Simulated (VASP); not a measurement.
# Si12N16O (a cell with a defect) in VASP: notebook, part 3 of 3

VASP 6.6.1. Earlier steps stand in the parts before.

## 4. Single point, PBE

Contents of INCAR:

```
SYSTEM = Si12N16O
  PREC = Accurate
  ENCUT = 520
  EDIFF = 1E-6
  ISMEAR = -1
  SIGMA = 0.01
  LREAL = Auto
  LASPH = .True.
  NELM = 120
  ALGO = Normal
  ISIF = 2
  LWAVE = .False.
  LCHARG = .True.
  GGA = PE
  LELF = .True.
  LVHAR = .True.
  NELECT = 136.0
  NBANDS = 87
  GGA_COMPAT = .False.
  ISYM = -1
```

Contents of KPOINTS:

```
explicit points
1
Reciprocal
  0.25000000   0.25000000   0.25000000 1
```

Contents of POSCAR:

```
Si12N16O
1.0
    7.6633883300      0.0000000000      0.0000000000
   -3.8316941700      6.6366889800      0.0000000000
    0.0000000000      0.0000000000      5.8522780000
Si N O
12 16 1
Direct
    0.2334280119      0.8273093732      0.3797917666
    0.4143963297      0.2348535549      0.1278006616
    0.8246732524      0.5902679803      0.1188287706
    0.1784225541      0.4106466354      0.3722962238
    0.5945124023      0.7625385211      0.3709864774
    0.7743112212      0.1703616070      0.1182922274
    0.1485809618      0.8961807639      0.8936634589
    0.4098026360      0.2348978541      0.6224311285
    0.8244817169      0.5844604157      0.6184458428
    0.1869527979      0.4149177411      0.8730424289
    0.5893046841      0.7624172257      0.8712386869
    0.7730075210      0.1681939599      0.6221066395
    0.3363999637      0.6704242151      0.3768079712
    0.6723681885      0.3296096904      0.1285451580
    0.9709302302      0.6630010858      0.3695109836
    0.3149855400      0.9747342417      0.1361830385
    0.6596020202      0.6838485295      0.1244758024
    0.3420379240      0.3135551487      0.3734634616
    0.0358090175      0.3365530623      0.1234293723
    0.7054146623      0.0254465744      0.3699000628
    0.3416931820      0.6606384619      0.8636537772
    0.6674935737      0.3243227167      0.6153427776
    0.9630055182      0.6386937843      0.8671659139
    0.2778993378      0.9742297732      0.6259466826
    0.6788269433      0.7002000567      0.6183870623
    0.3508682707      0.3095771108      0.8749136661
    0.0349082188      0.3235645073      0.6214380110
    0.6939728135      0.0277718303      0.8692536479
    0.0081710128     -0.0178968760     -0.0311051526
```

Potentials or basis: VASP PAW PBE potentials, release 64 (Si, N, O).

The run is started by

```
$ cat potpaw_PBE.64/Si/POTCAR potpaw_PBE.64/N/POTCAR potpaw_PBE.64/O/POTCAR > POTCAR
$ mpirun -np 1 vasp_std > vasp.out
```

OUTCAR:

```text
SYSTEM = Si12N16O
   PREC = Accurate
   ENCUT = 520
   EDIFF = 1E-6
   ISMEAR = -1
   LREAL = Auto
   LASPH = .True.
   NELM = 120
   ISIF = 2
   GGA = PE
   NELECT = 136.0
   ISYM = -1

 ion  position               nearest neighbor table
   1  0.233  0.827  0.380-  16 1.73  13 1.74  24 1.75  15 1.76   4 3.00   7 3.02   5 3.05   8 3.06
                             9 3.07   2 3.09   3 3.12
   2  0.414  0.235  0.128-  14 1.73  26 1.74  16 1.74  18 1.75   7 2.73   8 2.89   3 2.96   8 2.96
                             6 3.04   1 3.09   4 3.09  10 3.09
   3  0.825  0.590  0.119-  17 1.74  14 1.74  23 1.74  15 1.76   7 2.75   9 2.92   9 2.93   2 2.96
                             6 3.04   5 3.06  11 3.08   1 3.12
   4  0.178  0.411  0.372-  19 1.74  13 1.74  27 1.75  18 1.75  10 2.92  10 2.93   5 2.97   1 3.00
                            12 3.08   6 3.08   8 3.08   2 3.09
   5  0.595  0.763  0.371-  17 1.73  13 1.74  25 1.75  20 1.75  11 2.92  11 2.93   4 2.97   1 3.05
                             3 3.06  12 3.07   9 3.08   6 3.09
   6  0.774  0.170  0.118-  28 1.74  14 1.75  19 1.76  20 1.76  12 2.90  12 2.95   2 3.04   3 3.04
                            11 3.07   4 3.08   5 3.09  10 3.11
   7  0.149  0.896  0.894-  29 1.58  23 1.77  24 1.79  16 1.80   2 2.73   3 2.75   8 2.84   9 2.92
                             1 3.02
   8  0.410  0.235  0.622-  26 1.72  24 1.73  22 1.74  18 1.75   7 2.84   2 2.89   2 2.96   9 2.96
                            10 3.05   1 3.06  12 3.07   4 3.08
   9  0.824  0.584  0.618-  23 1.73  25 1.74  22 1.74  15 1.75   7 2.92   3 2.92   3 2.93   8 2.96
                            12 3.01   1 3.07   5 3.08  11 3.12
  10  0.187  0.415  0.873-  21 1.65  19 1.78  27 1.79  26 1.80  11 2.90   4 2.92   4 2.93   8 3.05
                             2 3.09   6 3.11  12 3.13
  11  0.589  0.762  0.871-  21 1.65  28 1.77  17 1.78  25 1.79  10 2.90   5 2.92   5 2.93  12 3.07
                             6 3.07   3 3.08   9 3.12
  12  0.773  0.168  0.622-  28 1.72  22 1.75  27 1.75  20 1.75   6 2.90   6 2.95   9 3.01  11 3.07
                             8 3.07   5 3.07   4 3.08  10 3.13
  13  0.336  0.670  0.377-   5 1.74   1 1.74   4 1.74
  14  0.672  0.330  0.129-   2 1.73   3 1.74   6 1.75
  15  0.971  0.663  0.370-   9 1.75   3 1.76   1 1.76
  16  0.315  0.975  0.136-   1 1.73   2 1.74   7 1.80
  17  0.660  0.684  0.124-   5 1.73   3 1.74  11 1.78
  18  0.342  0.314  0.373-   4 1.75   8 1.75   2 1.75
  19  0.036  0.337  0.123-   4 1.74   6 1.76  10 1.78
  20  0.705  0.025  0.370-   5 1.75  12 1.75   6 1.76
  21  0.342  0.661  0.864-  10 1.65  11 1.65
  22  0.667  0.324  0.615-   8 1.74   9 1.74  12 1.75
  23  0.963  0.639  0.867-   9 1.73   3 1.74   7 1.77
  24  0.278  0.974  0.626-   8 1.73   1 1.75   7 1.79
  25  0.679  0.700  0.618-   9 1.74   5 1.75  11 1.79
  26  0.351  0.310  0.875-   8 1.72   2 1.74  10 1.80
  27  0.035  0.324  0.621-   4 1.75  12 1.75  10 1.79
  28  0.694  0.028  0.869-  12 1.72   6 1.74  11 1.77
  29  0.008  0.982  0.969-   7 1.58

IMPORTANT INFORMATION: All symmetrisations will be switched off!
NOSYMM: (Re-)initialisation of all symmetry stuff for point group C_1.

----------------------------------------------------------------------------------------

                                     Primitive cell

  volume of cell :     297.6441

  direct lattice vectors                    reciprocal lattice vectors
     7.663388330  0.000000000  0.000000000     0.130490582  0.075338772  0.000000000
    -3.831694170  6.636688980  0.000000000     0.000000000  0.150677545  0.000000000
     0.000000000  0.000000000  5.852278000     0.000000000  0.000000000  0.170873632

  length of vectors
     7.663388330  7.663388339  5.852278000     0.150677545  0.150677545  0.170873632

  position of ions in fractional coordinates (direct lattice)
     0.233428012  0.827309373  0.379791767
     0.414396330  0.234853555  0.127800662
     0.824673252  0.590267980  0.118828771
     0.178422554  0.410646635  0.372296224
     0.594512402  0.762538521  0.370986477
     0.774311221  0.170361607  0.118292227
[... 21 lines left out ...]
     0.693972813  0.027771830  0.869253648
     0.008171013  0.982103124  0.968894847

  ion indices of the primitive-cell ions
   primitive index   ion index
                 1           1
                 2           2
                 3           3
                 4           4
                 5           5
                 6           6
[... 21 lines left out ...]
                28          28
                29          29

----------------------------------------------------------------------------------------

 KPOINTS: explicit points

Read explicit list of k-points.

 Found      1 k-points:

 Following reciprocal coordinates:
            Coordinates               Weight
  0.250000  0.250000  0.250000      1.000000
   k-points           NKPTS =      1   k-points in BZ     NKDIM =      1   number of bands    NBANDS=     87
   number of dos      NEDOS =    301   number of ions     NIONS =     29
   total plane-waves  NPLWV = 172800
   dimension x,y,z NGX =    60 NGY =   60 NGZ =   48
   dimension x,y,z NGXF=   120 NGYF=  120 NGZF=   96
   ions per type =              12  16   1
   NGX,Y,Z   is equivalent  to a cutoff of  13.02, 13.02, 13.64 a.u.
   NGXF,Y,Z  is equivalent  to a cutoff of  26.03, 26.03, 27.27 a.u.
 SYSTEM =  Si12N16O
   PREC   = accura    normal or accurate (medium, high low for compatibility)
   ISTART =      0    job   : 0-new  1-cont  2-samecut
   ICHARG =      2    charge: 1-file 2-atom 10-const
   ISPIN  =      1    spin polarized calculation?
   LNONCOLLINEAR =      F non collinear calculations
   LSORBIT =      F    spin-orbit coupling
   LASPH  =      T    aspherical Exc in radial PAW
   ENCUT  =  520.0 eV  38.22 Ry    6.18 a.u.  14.25 14.25 10.88*2*pi/ulx,y,z
   NELM   =    120;   NELMIN=  2; NELMDL= -5     # of ELM steps
   EDIFF  = 0.1E-05   stopping-criterion for ELM
   LREAL  =      T    real-space projection
   EDIFFG = 0.1E-04   stopping-criterion for IOM
   NSW    =      0    number of steps for IOM
   IBRION =     -1    ionic relax: 0-MD 1-quasi-New 2-CG
   NFREE  =      0    steps in history (QN), initial steepest desc. (CG)
   ISIF   =      2    stress and relaxation
   ISYM   =     -1    0-nonsym 1-usesym 2-fastsym
   POTIM  = 0.5000    time-step for ionic-motion
   TEBEG  =    0.0;   TEEND  =   0.0 temperature during run
   PSTRESS=    0.0 pullay stress
   NELECT =     136.0000    total number of electrons
   NUPDOWN=      -1.0000    fix difference up-down
   EMIN   =  10.00;   EMAX   =-10.00  energy-range for DOS
   EFERMI =   0.00;   METHOD = LEGACY
   ISMEAR =    -1;   SIGMA  =   0.01  broadening in eV -4-tet -1-fermi 0-gaus
   EFERMI_NEDOS =   21; number of points for ismear=-14 and -15
   IALGO  =     38    algorithm
   IMIX   =      4    mixing-type and parameters
     AMIX     =   0.40;   BMIX     =  1.00
     AMIX_MAG =   1.60;   BMIX_MAG =  1.00
  volume/ion in A,a.u.               =      10.26        69.26
  Fermi-wavevector in a.u.,A,eV,Ry     =   1.260923  2.382800 21.632283  1.589928
  Thomas-Fermi vector in A             =   2.394409
   LORBIT       =      0    0 simple, 1 ext, 2 COOP (PROOUT), +10 PAW based schemes
   GGA     = PE    functional components
   LHFCALC =     F    Hartree Fock is set to
   AEXX    =    0.0000 exact exchange contribution
   IVDW    =     0    specifies the selected vdW correction
   LEPSILON=     F    determine dielectric tensor
   LRPA    =     F    only Hartree local field effects (RPA)
 non-spin polarized calculation
  energy-cutoff  :      520.00
  volume of cell :      297.64
 maximum number of plane-waves:      8005
 NGX is ok and might be reduce to    56
   NGX = 29   NGY = 29   NGZ = 21

 number of electron     135.9999997 magnetization

 Free energy of the ion-electron system (eV)
  ---------------------------------------------------
  ext. energy  EPLUGINS =         0.00000000
  ---------------------------------------------------
  free energy    TOTEN  =      -216.72236096 eV

  energy without entropy =     -216.72236096  energy(sigma->0) =     -216.72236096

 E-fermi :   7.4489     XC(G=0): -11.0289

 val. band max:        7.1890955095   @ k =   0.2500   0.2500   0.2500
 cond. band min:      11.4439172653   @ k =   0.2500   0.2500   0.2500
 fundamental gap:      4.2548217558
 Fermi energy:         7.4488549618

 k-point     1 :       0.2500    0.2500    0.2500
  band No.  band energies     occupation
      1     -11.0794      2.00000
      2     -10.7887      2.00000
      3     -10.4058      2.00000
      4      -9.9187      2.00000
      5      -9.6565      2.00000
      6      -9.4124      2.00000
[... 72 lines left out ...]
     79      12.9609      0.00000
     80      13.1252      0.00000
 [bands above 80 left out]

------------------------ aborting loop because EDIFF is reached ----------------------------------------

  FORCE on cell =-STRESS in cart. coord.  units (eV):
  Direction    XX          YY          ZZ          XY          YZ          ZX
  --------------------------------------------------------------------------------------
  -------------------------------------------------------------------------------------
  Total       28.6515897     34.3382743     17.3438727      2.5456250     -1.4915135      0.0474419
  in kB      154.2275853    184.8382297     93.3596925     13.7027511     -8.0286130      0.2553733
  external PRESSURE =     144.1418358 kB  Pullay stress =       0.0000000 kB

 VOLUME and BASIS-vectors are now :
 -----------------------------------------------------------------------------
  energy-cutoff  :      520.00
  volume of cell :      297.64
      direct lattice vectors                 reciprocal lattice vectors
     7.663388330  0.000000000  0.000000000     0.130490582  0.075338772  0.000000000
    -3.831694170  6.636688980  0.000000000     0.000000000  0.150677545  0.000000000
     0.000000000  0.000000000  5.852278000     0.000000000  0.000000000  0.170873632

 POSITION                                       TOTAL-FORCE (eV/Angst)
 -----------------------------------------------------------------------------------
     -1.38115      5.49060      2.22265         0.005521     -0.015777     -0.005492
      2.27579      1.55865      0.74793         0.000202      0.008015      0.005683
      4.05806      3.91743      0.69542         0.006159     -0.036762      0.056287
     -0.20615      2.72533      2.17878         0.004458      0.001623      0.015997
      1.63417      5.06073      2.17112        -0.010840      0.006595      0.014553
      5.28107      1.13064      0.69228         0.015751     -0.014785      0.019694
[... 21 lines left out ...]
      5.21177      0.18431      5.08711        -0.007016     -0.007311      0.019590
     -3.70050      6.51791      5.67024        -0.140923      0.069736     -0.313733
 -----------------------------------------------------------------------------------
    total drift:                                0.000308      0.000024      0.006487

  FREE ENERGIE OF THE ION-ELECTRON SYSTEM (eV)
  ---------------------------------------------------
  free  energy   TOTEN  =      -216.7223609629 eV

  energy  without entropy=     -216.7223609629  energy(sigma->0) =     -216.72236096
```

Wall time 2.4 min (1 thread of AMD EPYC 7R43 (Zen 3), shared host); peak memory 0.35 GiB.

Results:

| Item | Value |
| --- | --- |
| Free energy | -216.7224 eV |
| Largest force | 0.351 eV/Å |

Forces in eV/Å, atoms in the order of the input:
```
Si   0.006 -0.016 -0.005
Si   0.000  0.008  0.006
Si   0.006 -0.037  0.056
Si   0.004  0.002  0.016
Si  -0.011  0.007  0.015
Si   0.016 -0.015  0.020
Si   0.149 -0.042 -0.113
Si   0.027  0.010  0.006
Si  -0.005  0.020  0.033
Si  -0.004 -0.021  0.007
Si   0.027  0.026  0.020
Si  -0.004  0.002  0.023
N    0.004 -0.003 -0.014
N   -0.014 -0.018  0.031
N   -0.001  0.005  0.034
N   -0.101 -0.008 -0.027
N    0.027  0.033  0.006
N   -0.003 -0.010  0.017
N    0.014 -0.026  0.006
N    0.000 -0.003  0.024
N   -0.015 -0.009  0.018
N   -0.001  0.024  0.029
N   -0.014  0.030  0.048
N    0.090 -0.001 -0.009
N   -0.023 -0.031  0.021
N   -0.010 -0.015  0.013
N   -0.016  0.024  0.016
N   -0.007 -0.007  0.020
O   -0.141  0.070 -0.314
```

Levels at points of the mesh, in eV from the Fermi level:
| k point | band 65 | band 66 | band 67 | band 68 | band 69 | band 70 | band 71 | band 72 |
| --- | --- | --- | --- | --- | --- | --- | --- | --- |
| (0.25, 0.25, 0.25) | -0.94 | -0.65 | -0.50 | -0.26 | 4.00 | 4.29 | 4.45 | 4.54 |

Caveat: the cell carries a net charge on a neutralising background, which shifts energy and pressure; the cell is charged against a uniform background, so pressure and absolute levels hang on convention.
